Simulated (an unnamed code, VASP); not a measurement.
# Two plane-wave programs on RbBr

```
Rb Br
1.0
    -4.19471    4.19602    4.19480
     4.19681   -4.19560    4.19647
     4.19454    4.19543   -4.19438
Rb Br
4 4
Cartesian
  0.0033 -0.0019 4.1965
  -0.0025 0.0019 0.0007
  4.1935 -0.0022 0.0003
  0.0022 4.1975 -0.0005
  2.0985 2.1008 2.1011
  2.0972 2.0950 -2.0945
  2.0982 -2.0949 2.0957
  -2.0971 2.0954 2.0947
```

Change from the starting cell: all atoms moved at random, sigma 0.05 Å a component; relaxed back.

Alike in both runs: functional PBE; k mesh 4 × 4 × 4; occupations gaussian, width 0.05 eV; no spin polarisation.

The unnamed code relaxed the structure, and its values are those at the end. VASP's run is a single point on that final structure, the one shown.

|  | VASP | unnamed code |
| --- | --- | --- |
| version | VASP 6.6.1 | unnamed code |
| potentials or method | VASP PAW PBE potentials, release 64 (Rb_sv, Br) | scalar-relativistic, plane waves, PAW |
| plane-wave cutoff (eV) | 520 | 420 |
| valence electrons in the cell | 64 | 64 |

|  | VASP | unnamed code | unnamed code less VASP |
| --- | --- | --- | --- |
| gap on the k mesh at the Fermi level (eV) | 3.92 | 3.92 | +0.001 |
| least direct gap on the mesh (eV) | 3.92 | 3.92 | +0.001 |
| pressure (GPa) | 0.0 | 0.0 | -0.02 |

Time and hardware:

|  | unnamed code | VASP |
| --- | --- | --- |
| wall time | 137 s | not given |
| run on | 1 thread | 1 core |
| processor | Arm Neoverse V2 | Intel Xeon 6975P-C (Granite Rapids) |
| launch command | `dft run input.yaml --threads 1 --pin off --max-ram 2560MiB --backend cpu --events-out ev --progress --plain --runs-dir out` | `mpirun -np 1 vasp_std > vasp.out` |

Each time is that of a single run on a shared host, so it is rough. The unnamed code's time covers its whole relaxation, of 5 steps. The unnamed code was a development build.
